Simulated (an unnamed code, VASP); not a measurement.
## Two plane-wave programs on AlN

Contents of POSCAR:

```
AlN
1.0
    3.1066653386      0.0000000000      0.0000000000
   -1.5533326693      2.6904511043      0.0000000000
    0.0000000000      0.0000000000      4.9784048354
Al N
2 2
Direct
    0.3333333333      0.6666666667      0.0016929024
    0.6666666667      0.3333333333      0.5016929024
    0.3773041269      0.6988555216      0.4007027380
    0.6666666667      0.3333333333      0.8833070976
```

File INCAR.step1:

```
SYSTEM = AlN
PREC = Accurate
ENCUT = 520
ISMEAR = 0
SIGMA = 0.05
LREAL = .FALSE.
LASPH = .TRUE.
NELM = 80
NBANDS = 16
GGA = PE
ALGO = Normal
EDIFF = 1E-4
LWAVE = .TRUE.
LCHARG = .FALSE.
```

The input INCAR.step2:

```
SYSTEM = AlN
PREC = Accurate
ENCUT = 520
EDIFF = 1E-7
ISMEAR = 0
SIGMA = 0.05
LREAL = .FALSE.
LASPH = .TRUE.
NELM = 80
ALGO = Normal
ISIF = 2
LWAVE = .FALSE.
LCHARG = .FALSE.
METAGGA = R2SCAN
LMIXTAU = .TRUE.
NBANDS = 16
ISTART = 1
```

The input KPOINTS:

```
Automatic mesh
0
G
  12 12 6
  0 0 0
```

Input for the unnamed code:

```yaml
crystal:
  lattice:
    - [3.1066653386, 0.0, 0.0]
    - [-1.5533326693, 2.6904511043, 0.0]
    - [0.0, 0.0, 4.9784048354]
  atoms:
    - { symbol: Al, position: [0.3333333333, 0.6666666667, 0.0016929024] }
    - { symbol: Al, position: [0.6666666667, 0.3333333333, 0.5016929024] }
    - { symbol: "N", position: [0.3773041269, 0.6988555216, 0.400702738] }
    - { symbol: "N", position: [0.6666666667, 0.3333333333, 0.8833070976] }
basis:
  ecutwfc: 500
kpoints:
  mp_grid: { grid: [12, 12, 6] }
hamiltonian:
  xc: r2scan
scf:
  occupations: { method: gaussian, width: 0.05 }
output:
  forces: true
  stress: true
  eigenvalues: true
```

Alike in both runs: task single point; functional r2SCAN; k mesh 12 × 12 × 6; occupations gaussian, width 0.05 eV; no spin polarisation.

|  | VASP | unnamed code |
| --- | --- | --- |
| version | VASP 6.6.1 | unnamed code |
| potentials or method | VASP PAW PBE potentials, release 64 (Al, N) | scalar-relativistic, plane waves, PAW |
| plane-wave cutoff (eV) | 520 | 500 |
| valence electrons in the cell | 16 | 16 |

```csv
,VASP,unnamed code,unnamed code less VASP
gap on the k mesh at the Fermi level (eV),4.71,4.67,-0.039
least direct gap on the mesh (eV),4.71,4.67,-0.039
pressure (GPa),1.1,1.4,+0.35
"traceless stress, the component that is largest in VASP (GPa)",6.62,6.50,-0.120
rms of the force components (eV/Å),1.005,0.993,-0.0116
```

VASP's potentials were made for PBE, not for r2SCAN. Atom by atom the forces differ by 0.012 eV/Å (rms over components).

Run times:

- unnamed code: 32 s of wall time on 1 thread of an Intel Xeon Platinum 8375C (Ice Lake), started by `dft run input.yaml --threads 1 --pin off --max-ram 2560MiB --backend cpu --events-out ev --progress --plain --runs-dir out`.

Each run was timed once on a host shared with other jobs, which can slow it. A run may also have computed things that aren't shown. The unnamed code was a development build.
